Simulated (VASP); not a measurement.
# SiC in VASP: single point with PBE

Aim: the single point of SiC with PBE.

Everything below comes from runs of VASP 6.6.1. Logs are shortened: lines on timing, memory, paths and dates and some standing lists are left out, and cuts for length are marked.

**1. The cell of the first run**

The cell holds a sheet with vacuum, 2 atoms: a = 3.097 Å, b = 3.097 Å, c = 23.800 Å, α = 90.00°, β = 90.00°, γ = 120.00°.

**2. Single point, PBE**

The input, INCAR:

```
SYSTEM = SiC
ALGO = Normal ; DIPOL = 0.5 0.5 0.294
EDIFF = 1E-6 ; ENCUT = 520
GGA = PE ; GGA_COMPAT = .False.
IDIPOL = 3 ; ISIF = 2
ISMEAR = 0 ; LASPH = .True.
LCHARG = .False. ; LDIPOL = .True.
LREAL = .False. ; LWAVE = .False.
NBANDS = 11 ; NELM = 120
NELMDL = -8 ; PREC = Accurate
SIGMA = 0.03
```

The input, KPOINTS:

```
k-points
0
Gamma
  12 12 1
  0 0 0
```

The input, POSCAR:

```
SiC
1.0
    3.0965759679      0.0000000000      0.0000000000
   -1.5482879840      2.6817134530      0.0000000000
    0.0000000000      0.0000000000     23.8000000000
Si C
1 1
Direct
    0.3333333333      0.6666666667      0.2941176471
    0.6666666667      0.3333333333      0.2941176471
```

Potentials or basis: VASP PAW PBE potentials, release 64 (Si, C).

Launch:

```bash
cat potpaw_PBE.64/Si/POTCAR potpaw_PBE.64/C/POTCAR > POTCAR
mpirun -np 1 vasp_std > vasp.out
```

OUTCAR:

```text
SYSTEM = SiC
   EDIFF = 1E-6
   ENCUT = 520
   GGA = PE
   ISIF = 2
   ISMEAR = 0
   LASPH = .True.
   LREAL = .False.
   NELM = 120
   NELMDL = -8
   PREC = Accurate

 ion  position               nearest neighbor table
   1  0.333  0.667  0.294-   2 1.79   2 1.79   2 1.79
   2  0.667  0.333  0.294-   1 1.79   1 1.79   1 1.79

  LATTYP: Found a hexagonal cell.
 ALAT       =     3.0965759679
 C/A-ratio  =     7.6859086445

  Lattice vectors:

 A1 = (   3.0965759679,   0.0000000000,   0.0000000000)
 A2 = (  -1.5482879840,   2.6817134530,   0.0000000000)
 A3 = (   0.0000000000,   0.0000000000,  23.8000000000)

Analysis of symmetry for initial positions (statically):
=====================================================================
 Subroutine PRICEL returns:
 Original cell was already a primitive cell.

 Routine SETGRP: Setting up the symmetry group for a
 hexagonal supercell.

 Subroutine GETGRP returns: Found 12 space group operations
 (whereof  6 operations were pure point group operations)
 out of a pool of 24 trial point group operations.

The static configuration has the point symmetry C_3v.
 The point group associated with its full space group is D_3h.

Analysis of symmetry for dynamics (positions and initial velocities):
=====================================================================
 Subroutine PRICEL returns:
 Original cell was already a primitive cell.

 Routine SETGRP: Setting up the symmetry group for a
 hexagonal supercell.

 Subroutine GETGRP returns: Found 12 space group operations
 (whereof  6 operations were pure point group operations)
 out of a pool of 24 trial point group operations.

The dynamic configuration has the point symmetry C_3v.
 The point group associated with its full space group is D_3h.

 Subroutine INISYM returns: Found 12 space group operations
 (whereof  6 operations are pure point group operations),
 and found     1 'primitive' translations

----------------------------------------------------------------------------------------

                                     Primitive cell

  volume of cell :     197.6383

  direct lattice vectors                    reciprocal lattice vectors
     3.096575968  0.000000000  0.000000000     0.322937338  0.186447959  0.000000000
    -1.548287984  2.681713453  0.000000000     0.000000000  0.372895918  0.000000000
     0.000000000  0.000000000 23.800000000     0.000000000  0.000000000  0.042016807

  length of vectors
     3.096575968  3.096575968 23.800000000     0.372895918  0.372895918  0.042016807
[... 91 lines left out ...]
   EFERMI_NEDOS =   21; number of points for ismear=-14 and -15
   IALGO  =     38    algorithm
   IMIX   =      4    mixing-type and parameters
     AMIX     =   0.40;   BMIX     =  1.00
     AMIX_MAG =   1.60;   BMIX_MAG =  1.00
  volume/ion in A,a.u.               =      98.82       666.86
  Fermi-wavevector in a.u.,A,eV,Ry     =   0.562101  1.062217  4.298865  0.315958
  Thomas-Fermi vector in A             =   1.598678
   LORBIT       =      0    0 simple, 1 ext, 2 COOP (PROOUT), +10 PAW based schemes
   GGA     = PE    functional components
   LHFCALC =     F    Hartree Fock is set to
   AEXX    =    0.0000 exact exchange contribution
   IVDW    =     0    specifies the selected vdW correction
   LEPSILON=     F    determine dielectric tensor
   LRPA    =     F    only Hartree local field effects (RPA)
 non-spin polarized calculation
 Gauss-broadening in eV      SIGMA  =   0.03
  energy-cutoff  :      520.00
  volume of cell :      197.64
 maximum number of plane-waves:      5351
 NGX is ok and might be reduce to    24

 dipolmoment           0.000000      0.000000     -0.000001 electrons x Angstroem

 number of electron       8.0000000 magnetization

 dipolmoment           0.000000      0.000000      0.000005 electrons x Angstroem

 Free energy of the ion-electron system (eV)
  ---------------------------------------------------
  ext. energy  EPLUGINS =         0.00000000
  ---------------------------------------------------
  free energy    TOTEN  =       -14.05375694 eV

  energy without entropy =      -14.05375694  energy(sigma->0) =      -14.05375694

 E-fermi :  -3.4941     XC(G=0):  -1.8446

 val. band max:       -3.6434290682   @ k =   0.3333   0.3333   0.0000
 cond. band min:      -1.1074627945   @ k =   0.5000   0.0000   0.0000
 fundamental gap:      2.5359662736
 Fermi energy:        -3.4940794340

 k-point     1 :       0.0000    0.0000    0.0000
  band No.  band energies     occupation
      1     -17.3250      2.00000
      2      -7.4064      2.00000
      3      -4.9771      2.00000
      4      -4.9771      2.00000
      5      -0.5797      0.00000
      6       1.0722      0.00000
      7       1.3859      0.00000
      8       1.9464      0.00000
      9       2.0027      0.00000
     10       2.9897      0.00000
     11       3.4157      0.00000
[... 239 lines left out ...]
 k-point    19 :       0.3333    0.3333    0.0000
  band No.  band energies     occupation
      1     -13.7890      2.00000
      2     -10.9040      2.00000
      3      -9.2925      2.00000
      4      -3.6434      2.00000
      5      -1.0943      0.00000
      6       3.2664      0.00000
      7       3.5809      0.00000
      8       5.1566      0.00000
      9       6.8817      0.00000
     10       7.7878      0.00000
     11       7.9082      0.00000

------------------------ aborting loop because EDIFF is reached ----------------------------------------

 vacuum level on the upper side and lower side of the slab       (xc-potential included)        -0.008        -0.008

  FORCE on cell =-STRESS in cart. coord.  units (eV):
  Direction    XX          YY          ZZ          XY          YZ          ZX
  --------------------------------------------------------------------------------------
  -------------------------------------------------------------------------------------
  Total       -0.0154025     -0.0154025     -0.0056848      0.0000000      0.0000000     -0.0000000
  in kB       -0.1248622     -0.1248622     -0.0460844      0.0000000      0.0000000     -0.0000000
  external PRESSURE =      -0.0986030 kB  Pullay stress =       0.0000000 kB

 VOLUME and BASIS-vectors are now :
 -----------------------------------------------------------------------------
  energy-cutoff  :      520.00
  volume of cell :      197.64
      direct lattice vectors                 reciprocal lattice vectors
     3.096575968  0.000000000  0.000000000     0.322937338  0.186447959  0.000000000
    -1.548287984  2.681713453  0.000000000     0.000000000  0.372895918  0.000000000
     0.000000000  0.000000000 23.800000000     0.000000000  0.000000000  0.042016807

 POSITION                                       TOTAL-FORCE (eV/Angst)
 -----------------------------------------------------------------------------------
     -0.00000      1.78781      7.00000         0.000000     -0.000000      0.000000
      1.54829      0.89390      7.00000        -0.000000      0.000000     -0.000000
 -----------------------------------------------------------------------------------
    total drift:                                0.000000     -0.000000      0.000048

  FREE ENERGIE OF THE ION-ELECTRON SYSTEM (eV)
  ---------------------------------------------------
  free  energy   TOTEN  =       -14.0537569432 eV

  energy  without entropy=      -14.0537569432  energy(sigma->0) =      -14.05375694

 vacuum level on the upper side and lower side of the slab         1.375         1.375
```

OSZICAR:

```text
N       E                     dE             d eps       ncg     rms          rms(c)
DAV:   1     0.512447179467E+02    0.51245E+02   -0.25642E+03   418   0.472E+02
DAV:   2    -0.865179330967E+01   -0.59897E+02   -0.51313E+02   620   0.937E+01
DAV:   3    -0.167261028877E+02   -0.80743E+01   -0.80545E+01   625   0.423E+01
[... 16 lines left out ...]
DAV:  20    -0.140537067005E+02   -0.48757E-04   -0.43814E-06   584   0.732E-03    0.708E-03
DAV:  21    -0.140537465527E+02   -0.39852E-04   -0.35629E-06   529   0.716E-03    0.554E-03
DAV:  22    -0.140537538202E+02   -0.72674E-05   -0.36574E-07   542   0.260E-03    0.330E-03
DAV:  23    -0.140537565122E+02   -0.26920E-05   -0.22584E-07   534   0.207E-03    0.139E-03
DAV:  24    -0.140537569432E+02   -0.43101E-06   -0.11169E-08   560   0.518E-04
   1 F= -.14053757E+02 E0= -.14053757E+02  d E =-.405320E-14
```

Wall time 43 s (1 thread of Intel Xeon Platinum 8488C (Sapphire Rapids), shared host); peak memory 0.3 GiB.

Results:

```
Free energy            : -14.0538 eV
Band gap on the k mesh : 2.54 eV (least direct gap 2.55 eV)
```

Levels at points of the mesh, in eV from the valence-band top:
| k point | band 1 | band 2 | band 3 | band 4 | band 5 | band 6 | band 7 | band 8 | band 9 |
| --- | --- | --- | --- | --- | --- | --- | --- | --- | --- |
| (0.00, 0.00, 0.00) | -13.68 | -3.76 | -1.33 | -1.33 | 3.06 | 4.72 | 5.03 | 5.59 | 5.65 |
| (0.50, 0.00, 0.00) | -10.74 | -7.88 | -2.85 | -0.70 | 2.54 | 3.84 | 8.01 | 9.13 | 9.43 |
